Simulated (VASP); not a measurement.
# Ca2Ge4Au3 (a cell with a defect) in VASP: notebook

Ca2Ge4Au3 (a cell with a defect) is run at these levels: PBE; tasks: single point.

Program: VASP 6.6.1. These are calculated values, not measurements. Logs are shortened: lines on timing, memory, paths and dates and some standing lists are left out, and cuts for length are marked.

## (1) The cell of the first run

The cell holds a defect, 9 atoms: a = 5.919 Å, b = 4.379 Å, c = 8.578 Å, α = 75.04°, β = 108.37°, γ = 111.55°.

## (2) Single point, PBE

The input, INCAR:

```
SYSTEM = Ca2Ge4Au3
ALGO = Normal ; EDIFF = 1E-6
ENCUT = 410 ; GGA = PE
GGA_COMPAT = .False. ; ISIF = 2
ISMEAR = 0 ; LASPH = .True.
LCHARG = .True. ; LELF = .True.
LREAL = .False. ; LVHAR = .True.
LWAVE = .False. ; NBANDS = 64
NELM = 120 ; PREC = Accurate
SIGMA = 0.1
```

The input, KPOINTS:

```
k-points
0
Gamma
  3 4 2
  0 0 0
```

The input, POSCAR:

```
Ca2Ge4Au3
1.0
   -2.1815220000      2.1811230000      5.0512910000
    4.3788170000      0.0101090000      0.0024530000
    2.2017390000      6.5715940000     -5.0547590000
Ca Au Ge
2 3 4
Direct
    0.9990122640      0.0146120569     -0.0002240460
    0.5028140539      0.9929670299      0.5101635613
    0.1136539731      0.2551540345      0.6140767907
    0.6306293466      0.2313880994      0.1296500857
    0.8769064755      0.7542606161      0.3700259476
    0.0669344703      0.3773082082      0.3099601830
    0.5687572824      0.3886672600      0.8142576021
    0.4208284227      0.6156697457      0.1774171750
    0.9273264206      0.6106405754      0.7019277286
```

Potentials or basis: VASP PAW PBE potentials, release 64 (Ca_sv, Au, Ge_d).

Launch:

```
> cat potpaw_PBE.64/Ca_sv/POTCAR potpaw_PBE.64/Au/POTCAR potpaw_PBE.64/Ge_d/POTCAR > POTCAR
> mpirun -np 1 vasp_std > vasp.out
```

OUTCAR:

```text
SYSTEM = Ca2Ge4Au3
   EDIFF = 1E-6
   ENCUT = 410
   GGA = PE
   ISIF = 2
   ISMEAR = 0
   LASPH = .True.
   LREAL = .False.
   NELM = 120
   PREC = Accurate

 ion  position               nearest neighbor table
   1  0.999  0.015  1.000-   4 3.24   5 3.30   4 3.38
   2  0.503  0.993  0.510-   3 3.26   3 3.30   3 3.34   5 3.36   5 3.39
   3  0.114  0.255  0.614-   6 2.47   9 2.57   9 2.62   7 2.64   5 3.03   5 3.07   2 3.26   2 3.30
                             2 3.34
   4  0.631  0.231  0.130-   6 2.50   8 2.50   7 2.55   8 2.60   5 2.98   5 3.12   1 3.24   1 3.38

   5  0.877  0.754  0.370-   6 2.52   6 2.53   8 2.62   9 2.70   4 2.98   3 3.03   3 3.07   4 3.12
                             1 3.30   2 3.36   2 3.39
   6  0.067  0.377  0.310-   8 2.46   3 2.47   4 2.50   5 2.52   5 2.53
   7  0.569  0.389  0.814-   9 2.38   4 2.55   3 2.64
   8  0.421  0.616  0.177-   6 2.46   4 2.50   4 2.60   5 2.62
   9  0.927  0.611  0.702-   7 2.38   3 2.57   3 2.62   5 2.70

  LATTYP: Found a triclinic cell.
 ALAT       =     5.9187732297
 B/A-ratio  =     1.8613281453
 C/A-ratio  =     0.7398204300
 COS(alpha) =     0.0008072948
 COS(beta)  =     0.3672468419
 COS(gamma) =     0.6367004971

  Lattice vectors:

 A1 = (   2.1815220000,  -2.1811230000,  -5.0512910000)
 A2 = (   0.0044440000,   4.3803620000, -10.1085030000)
 A3 = (   4.3788170000,   0.0101090000,   0.0024530000)

Analysis of symmetry for initial positions (statically):
=====================================================================
 Subroutine PRICEL returns:
 Original cell was already a primitive cell.

 Routine SETGRP: Setting up the symmetry group for a
 triclinic supercell.

 Subroutine GETGRP returns: Found  1 space group operations
 (whereof  1 operations were pure point group operations)
 out of a pool of  2 trial point group operations.

The static configuration has the point symmetry C_1 .

Analysis of symmetry for dynamics (positions and initial velocities):
=====================================================================
 Subroutine PRICEL returns:
 Original cell was already a primitive cell.

 Routine SETGRP: Setting up the symmetry group for a
 triclinic supercell.

 Subroutine GETGRP returns: Found  1 space group operations
 (whereof  1 operations were pure point group operations)
[... 108 lines left out ...]
   NSW    =      0    number of steps for IOM
   IBRION =     -1    ionic relax: 0-MD 1-quasi-New 2-CG
   NFREE  =      0    steps in history (QN), initial steepest desc. (CG)
   ISIF   =      2    stress and relaxation
   ISYM   =      2    0-nonsym 1-usesym 2-fastsym
   POTIM  = 0.5000    time-step for ionic-motion
   TEBEG  =    0.0;   TEEND  =   0.0 temperature during run
   PSTRESS=    0.0 pullay stress
   NELECT =     109.0000    total number of electrons
   NUPDOWN=      -1.0000    fix difference up-down
   EMIN   =  10.00;   EMAX   =-10.00  energy-range for DOS
   EFERMI =   0.00;   METHOD = LEGACY
   ISMEAR =     0;   SIGMA  =   0.10  broadening in eV -4-tet -1-fermi 0-gaus
   EFERMI_NEDOS =   21; number of points for ismear=-14 and -15
   IALGO  =     38    algorithm
   IMIX   =      4    mixing-type and parameters
     AMIX     =   0.40;   BMIX     =  1.00
     AMIX_MAG =   1.60;   BMIX_MAG =  1.00
  volume/ion in A,a.u.               =      21.52       145.22
  Fermi-wavevector in a.u.,A,eV,Ry     =   1.351628  2.554206 24.856458  1.826898
  Thomas-Fermi vector in A             =   2.479034
   LORBIT       =      0    0 simple, 1 ext, 2 COOP (PROOUT), +10 PAW based schemes
   GGA     = PE    functional components
   LHFCALC =     F    Hartree Fock is set to
   AEXX    =    0.0000 exact exchange contribution
   IVDW    =     0    specifies the selected vdW correction
   LEPSILON=     F    determine dielectric tensor
   LRPA    =     F    only Hartree local field effects (RPA)
 non-spin polarized calculation
 Gauss-broadening in eV      SIGMA  =   0.10
  energy-cutoff  :      410.00
  volume of cell :      193.68
 maximum number of plane-waves:      3680
   NGX = 19   NGY = 15   NGZ = 29

 number of electron     109.0000027 magnetization

 Free energy of the ion-electron system (eV)
  ---------------------------------------------------
  ext. energy  EPLUGINS =         0.00000000
  ---------------------------------------------------
  free energy    TOTEN  =       -34.92204052 eV

  energy without entropy =      -34.90278787  energy(sigma->0) =      -34.91241419

 E-fermi :   5.9501     XC(G=0): -10.5712

 val. band max:        5.8836983281   @ k =   0.0000   0.5000   0.5000
 cond. band min:       5.9647940176   @ k =   0.0000   0.2500   0.5000
 fundamental gap:      0.0810956895
 Fermi energy:         5.9501493503

 k-point     1 :       0.0000    0.0000    0.0000
  band No.  band energies     occupation
      1     -35.2158      2.00000
      2     -35.1980      2.00000
      3     -18.7791      2.00000
      4     -18.7396      2.00000
      5     -18.7339      2.00000
      6     -18.7169      2.00000
[... 927 lines left out ...]
     63       9.8533      0.00000
     64      10.0059      0.00000

------------------------ aborting loop because EDIFF is reached ----------------------------------------

  FORCE on cell =-STRESS in cart. coord.  units (eV):
  Direction    XX          YY          ZZ          XY          YZ          ZX
  --------------------------------------------------------------------------------------
  -------------------------------------------------------------------------------------
  Total        4.8468223      3.7703590      4.5923602     -0.0951834     -0.0012201      0.1485521
  in kB       40.0948116     31.1898858     37.9898013     -0.7873945     -0.0100928      1.2288813
  external PRESSURE =      36.4248329 kB  Pullay stress =       0.0000000 kB

 VOLUME and BASIS-vectors are now :
 -----------------------------------------------------------------------------
  energy-cutoff  :      410.00
  volume of cell :      193.68
      direct lattice vectors                 reciprocal lattice vectors
    -2.181522000  2.181123000  5.051291000    -0.000347065  0.114309863  0.148460859
     4.378817000  0.010109000  0.002453000     0.228317955 -0.000488216  0.098815431
     2.201739000  6.571594000 -5.054759000    -0.000236027  0.114231199 -0.049426413

 POSITION                                       TOTAL-FORCE (eV/Angst)
 -----------------------------------------------------------------------------------
      0.08586      8.74924     -0.00729        -0.228848     -0.046793      0.224910
      4.37437      4.45932     -0.03646         0.065937     -0.164455     -0.046428
      2.22137      4.28594     -2.52929        -0.244179      1.334645     -0.150054
     -0.07707      2.22983      2.53071         0.407091     -1.088631     -0.232256
      2.20448      4.35193      2.56097        -0.128906      0.248325     -0.572729
      2.18860      2.18674     -1.22774         0.088020      0.026534      1.322840
      2.25393      6.59543     -1.24196        -0.052572     -0.163360     -0.629347
      2.16848      2.09002      1.23044        -0.232208     -0.293698     -0.212418
      2.19636      6.64157      1.13762         0.325667      0.147434      0.295481
 -----------------------------------------------------------------------------------
    total drift:                               -0.001844      0.003797     -0.000461

  FREE ENERGIE OF THE ION-ELECTRON SYSTEM (eV)
  ---------------------------------------------------
  free  energy   TOTEN  =       -34.9220405200 eV

  energy  without entropy=      -34.9027878665  energy(sigma->0) =      -34.91241419
```

OSZICAR:

```text
N       E                     dE             d eps       ncg     rms          rms(c)
DAV:   1     0.133282619061E+04    0.13328E+04   -0.42867E+04  2376   0.326E+03
DAV:   2     0.212387447155E+03   -0.11204E+04   -0.10788E+04  1800   0.103E+03
DAV:   3    -0.148983077775E+02   -0.22729E+03   -0.21906E+03  1896   0.236E+02
DAV:   4    -0.374033049610E+02   -0.22505E+02   -0.22179E+02  2512   0.844E+01
DAV:   5    -0.384437334322E+02   -0.10404E+01   -0.10369E+01  2840   0.153E+01    0.159E+01
DAV:   6    -0.351810573660E+02    0.32627E+01   -0.26829E+01  2456   0.248E+01    0.139E+01
DAV:   7    -0.349936098690E+02    0.18745E+00   -0.31155E+00  2512   0.875E+00    0.659E+00
DAV:   8    -0.349384154686E+02    0.55194E-01   -0.53064E-01  2328   0.463E+00    0.155E+00
DAV:   9    -0.349217380408E+02    0.16677E-01   -0.10715E-01  2232   0.301E+00    0.364E-01
DAV:  10    -0.349219015189E+02   -0.16348E-03   -0.14965E-02  2448   0.832E-01    0.197E-01
DAV:  11    -0.349219783067E+02   -0.76788E-04   -0.10264E-03  2296   0.352E-01    0.713E-02
DAV:  12    -0.349220319429E+02   -0.53636E-04   -0.24392E-04  2768   0.127E-01    0.205E-02
DAV:  13    -0.349220399331E+02   -0.79902E-05   -0.25745E-05  2304   0.413E-02    0.608E-03
DAV:  14    -0.349220405200E+02   -0.58693E-06   -0.41954E-06  1888   0.215E-02
   1 F= -.34922041E+02 E0= -.34912414E+02  d E =-.192527E-01
```

It took 97 s on 1 thread of Intel Xeon (Emerald Rapids), shared host; peak memory 0.31 GiB.

What came out:

```yaml
Free_energy: -34.9220 eV
Pressure: 3.6 GPa
Largest_force: 1.365 eV/Å
Band_gap_on_the_k_mesh: zero (an odd number of electrons rules out a gap without spin polarisation)
```

Forces on the atoms (eV/Å):
```
Ca  -0.229 -0.047  0.225
Ca   0.066 -0.164 -0.046
Au  -0.244  1.335 -0.150
Au   0.407 -1.089 -0.232
Au  -0.129  0.248 -0.573
Ge   0.088  0.027  1.323
Ge  -0.053 -0.163 -0.629
Ge  -0.232 -0.294 -0.212
Ge   0.326  0.147  0.295
```

Caveat: the k points lie up to 0.39 Å⁻¹ apart, too coarse for converged energies and pressures of a metal; spin-orbit coupling is left out, which moves the levels of the heavy elements; an odd number of electrons without spin polarisation forces a metal; a magnetic or distorted state may lie lower.

## (3) Single point, PBE

The input, INCAR:

```
PREC = Accurate ; ENCUT = 410
EDIFF = 1E-6 ; ISMEAR = 0
SIGMA = 0.1 ; LREAL = False
LASPH = True ; NELM = 120
ALGO = Normal ; ISIF = 2
LWAVE = False ; LCHARG = False
GGA = PE ; NBANDS = 64
GGA_COMPAT = False
```

The input, KPOINTS:

```
regular mesh
0
Gamma
  3 4 2
```

The input, POSCAR:

```
Ca2Ge4Au3
1.0
   -2.1815220000      2.1811230000      5.0512910000
    4.3788170000      0.0101090000      0.0024530000
    2.2017390000      6.5715940000     -5.0547590000
Ca Au Ge
2 3 4
Direct
    1.0049250899      0.0197968675     -0.0033503825
    0.5029444468      0.9957491194      0.5120108259
    0.1132047279      0.2511219379      0.6146330666
    0.6302558966      0.2281980833      0.1274085882
    0.8747977649      0.7592026538      0.3711611970
    0.0759884111      0.3798474410      0.3093663502
    0.5683572310      0.3926076450      0.8159063236
    0.4159631940      0.6116772001      0.1738495509
    0.9281531294      0.6099410073      0.7066379889
```

Potentials or basis: VASP PAW PBE potentials, release 64 (Ca_sv, Au, Ge_d).

Launch:

```
> cat potpaw_PBE.64/Ca_sv/POTCAR potpaw_PBE.64/Au/POTCAR potpaw_PBE.64/Ge_d/POTCAR > POTCAR
> mpirun -np 1 vasp_std > vasp.out
```

Wall time 2.1 min (1 thread of Intel Xeon (Emerald Rapids), shared host); peak memory 0.31 GiB.

It converged, with:

| Quantity | Value |
| --- | --- |
| Free energy | -34.9928 eV |
| Pressure | 3.1 GPa |
| Largest force | 1.196 eV/Å |
| Band gap on the k mesh | zero (an odd number of electrons rules out a gap without spin polarisation) |

Forces in eV/Å, atoms in the order of the input:
```
Ca  -0.260  0.004  0.078
Ca   0.032 -0.171 -0.015
Au  -0.087  1.185 -0.132
Au   0.424 -0.708 -0.188
Au  -0.430  0.201 -0.452
Ge   0.349 -0.107  0.611
Ge  -0.053 -0.287 -0.629
Ge  -0.196 -0.127  0.233
Ge   0.222  0.011  0.494
```

Stress tensor (GPa, compression positive):
```
 3.13 -0.07  0.47
-0.07  2.15 -0.25
 0.47 -0.25  3.89
```

Levels at points of the mesh, in eV from the Fermi level:
| k point | band 52 | band 53 | band 54 | band 55 | band 56 | band 57 | band 58 | band 59 |
| --- | --- | --- | --- | --- | --- | --- | --- | --- |
| (0.00, 0.00, 0.00) | -0.76 | -0.46 | 0.77 | 0.83 | 0.92 | 0.98 | 1.52 | 2.14 |
| (0.00, 0.50, 0.00) | -2.29 | -1.52 | -0.53 | -0.40 | 1.04 | 1.84 | 2.03 | 2.60 |
| (0.00, 0.00, 0.50) | -0.82 | -0.53 | -0.22 | 0.00 | 0.63 | 1.27 | 2.06 | 2.08 |
| (0.00, 0.50, 0.50) | -1.79 | -1.24 | -0.81 | -0.63 | -0.02 | 0.16 | 2.45 | 2.72 |

Caveat: the k points lie up to 0.39 Å⁻¹ apart, too coarse for converged energies and pressures of a metal; spin-orbit coupling is left out, which moves the levels of the heavy elements; an odd number of electrons without spin polarisation forces a metal; a magnetic or distorted state may lie lower.

The gap in the log of VASP goes by the Fermi energy; the results here count the filled bands.